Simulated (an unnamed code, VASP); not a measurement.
## SiO2: VASP beside the unnamed code

File POSCAR:

```
SiO2
1.0
    0.0000000000      2.3493018701      2.3493018701
    2.3493018701      0.0000000000      2.3493018701
    2.3493018701      2.3493018701      0.0000000000
Si O
1 2
Direct
    0.0000000000      0.0000000000      0.0000000000
    0.2500000000      0.2500000000      0.2500000000
    0.7500000000      0.7500000000      0.7500000000
```

INCAR.step1

```
SYSTEM = SiO2
PREC = Accurate
ENCUT = 520
EDIFF = 1E-5
ISMEAR = 0
SIGMA = 0.01
LREAL = .False.
LASPH = .True.
NELM = 100
ALGO = Normal
ISIF = 2
LWAVE = .True.
LCHARG = .False.
NBANDS = 15
GGA = PE
```

File INCAR.step2:

```
SYSTEM = SiO2
PREC = Accurate
ENCUT = 520
EDIFF = 1E-7
ISMEAR = 0
SIGMA = 0.01
LREAL = .False.
LASPH = .True.
NELM = 100
ALGO = Normal
ISIF = 2
LWAVE = .False.
LCHARG = .False.
GGA = PE
LHFCALC = .True.
HFSCREEN = 0.2079
PRECFOCK = Normal
NBANDS = 15
ISTART = 1
```

File KPOINTS:

```
regular mesh
0
Gamma
  6 6 6
  0 0 0
```

Input for the unnamed code:

```yaml
crystal:
  lattice:
    - [0.0, 2.3493018701, 2.3493018701]
    - [2.3493018701, 0.0, 2.3493018701]
    - [2.3493018701, 2.3493018701, 0.0]
  atoms:
    - { symbol: Si, position: [0.0, 0.0, 0.0] }
    - { symbol: O, position: [0.25, 0.25, 0.25] }
    - { symbol: O, position: [0.75, 0.75, 0.75] }
kpoints:
  mp_grid: { grid: [6, 6, 6] }
  band_path:
    path:
      - [0.0, 0.0, 0.0]
      - [0.5, 0.0, 0.5]
      - [0.625, 0.25, 0.625]
      - [0.375, 0.375, 0.75]
      - [0.5, 0.5, 0.5]
      - [0.5, 0.25, 0.75]
    npoints: 1
hamiltonian:
  xc: hse06
scf:
  occupations: { method: fixed }
  n_extra_bands: 4
output:
  forces: true
  stress: true
  eigenvalues: true
```

Change from the starting cell: hydrostatic strain +3.8%.

Alike in both runs: task single point; functional HSE06; k mesh 6 × 6 × 6; no spin polarisation.

|  | VASP | unnamed code |
| --- | --- | --- |
| version | VASP 6.6.1 | unnamed code |
| potentials or method | VASP PAW PBE potentials, release 64 (Si, O) | plane waves, PAW |
| plane-wave cutoff (eV) | 520 | 420 |
| occupations | gaussian, width 0.01 eV | fixed |
| valence electrons in the cell | 16 | 16 |

The unnamed code gave:

```
gap on the k mesh at the Fermi level (eV) : 2.18
pressure (GPa)                            : -30.8
```

Q: What did VASP give for the same quantities?

A: gap on the k mesh at the Fermi level (eV): 2.15; pressure (GPa): -30.5.

Both programs put the cell under strong tension, so it lies far from rest at this level. The unnamed code's warnings: stress exchange threshold loose, stress scf threshold loose.

Noted on VASP's run: the cell as given lies far from equilibrium.
